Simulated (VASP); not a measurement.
Here is a VASP 6.6.1 calculation.

Contents of INCAR:

```
  GGA = PE
  ISMEAR = 0
  SIGMA = 0.03
  LWAVE = False
  LCHARG = False
  ISIF = 0
  NSW = 120
  PREC = Accurate
  LASPH = True
  LREAL = False
  ALGO = Normal
  EDIFF = 1E-7
  NELM = 120
  GGA_COMPAT = False
  IBRION = 2
  EDIFFG = -0.01
  NELMIN = 4
  ENCUT = 520
  EFERMI = MIDGAP
  NELMDL = -8
```

File KPOINTS:

```
k-points
0
Gamma
  1 1 1
```

POSCAR

```
CsCl
1.0
    9.0000000000      0.0000000000      0.0000000000
    0.0000000000      9.0000000000      0.0000000000
    0.0000000000      0.0000000000     12.0000000000
Cl Cs
1 1
Direct
    0.5188780000      0.5294450000      0.3769650000
    0.5058740000      0.5127800000      0.6196510000
```

Potentials or basis: VASP PAW PBE potentials, release 64 (Cl, Cs_sv).

Run with:

```console
$ cat potpaw_PBE.64/Cl/POTCAR potpaw_PBE.64/Cs_sv/POTCAR > POTCAR
$ mpirun -np 1 vasp_gam > vasp.out
```

Task: Predict the gap between the frontier levels.

Result: 3.17 eV.

Final structure:
```xyz
2
Lattice="9.0000 0.0000 0.0000 0.0000 9.0000 0.0000 0.0000 0.0000 12.0000" Properties=species:S:1:pos:R:3 pbc="T T T"
Cl    4.6699    4.7650    4.5236
Cs    4.5529    4.6150    7.4358
```

Caveat: the cell differs from its parent crystal (atoms moved at random); the relaxation stopped at its first step, so nothing moved; spin-orbit coupling is left out, which moves the levels of the heavy elements.

Cost: the PBE relaxation behind this (2 atoms in its input) took 68 s of wall time on one MPI rank of Intel Xeon Platinum 8259CL (Skylake/Cascade Lake). The host was shared with other jobs.
